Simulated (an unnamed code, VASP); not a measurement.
## AlW16: VASP beside the unnamed code

```
W Al
1.0
     6.32000    0.00000    0.00000
     0.00000    6.32000    0.00000
     0.00000    0.00000    6.32000
W Al
16 1
Cartesian
  0.0070 -0.0156 -0.0492
  3.1511 -0.0573 -0.0344
  -0.3211 2.7922 -0.3063
  -0.0238 0.0337 3.1380
  1.6005 1.6048 1.5284
  3.1948 3.1181 -0.0496
  3.3518 0.1433 3.2408
  4.7392 1.5303 1.5456
  0.0326 3.1444 3.0437
  1.9775 5.0908 2.1121
  1.6067 1.5554 4.6861
  3.2415 3.0879 3.1375
  4.8135 4.7121 1.5284
  4.7043 1.4957 4.6460
  1.6125 4.7243 4.6086
  4.7632 4.7187 4.6850
  1.0409 4.1484 0.5214
```

Alike in both runs: functional PBE; k mesh 3 × 3 × 3; occupations gaussian, width 0.15 eV; no spin polarisation.

The unnamed code relaxed the structure, and its values are those at the end. VASP's run is a single point on that final structure, the one shown.

|  | VASP | unnamed code |
| --- | --- | --- |
| version | VASP 6.6.1 | unnamed code |
| potentials or method | VASP PAW PBE potentials, release 64 (W_sv, Al) | scalar-relativistic, plane waves, PAW |
| plane-wave cutoff (eV) | 520 | 420 |
| valence electrons in the cell | 227 | 227 |

```tsv
	VASP	unnamed code	unnamed code less VASP
rms of the force components (eV/Å)	0.063	0.004	-0.0591
```

With one functional, cell and mesh, what is left measures potentials, basis and numerics.

Neither program's run includes spin-orbit coupling.

Run times:

|  | VASP | unnamed code |
| --- | --- | --- |
| wall time | not given | 129 s |
| run on | 1 core | 4 threads |
| processor | Intel Xeon 8259CL | Arm Neoverse V2 |
| launch command | `mpirun -np 1 vasp_std > vasp.out` | `dft run input.yaml --threads 4 --pin off --max-ram 10240MiB --backend cpu --events-out ev --progress --plain --runs-dir out` |

Each time is that of a single run on a host shared with other jobs, which can slow it. The unnamed code's time covers its whole relaxation, of 13 steps. The unnamed code was a development build. These times show the scale of the cost.
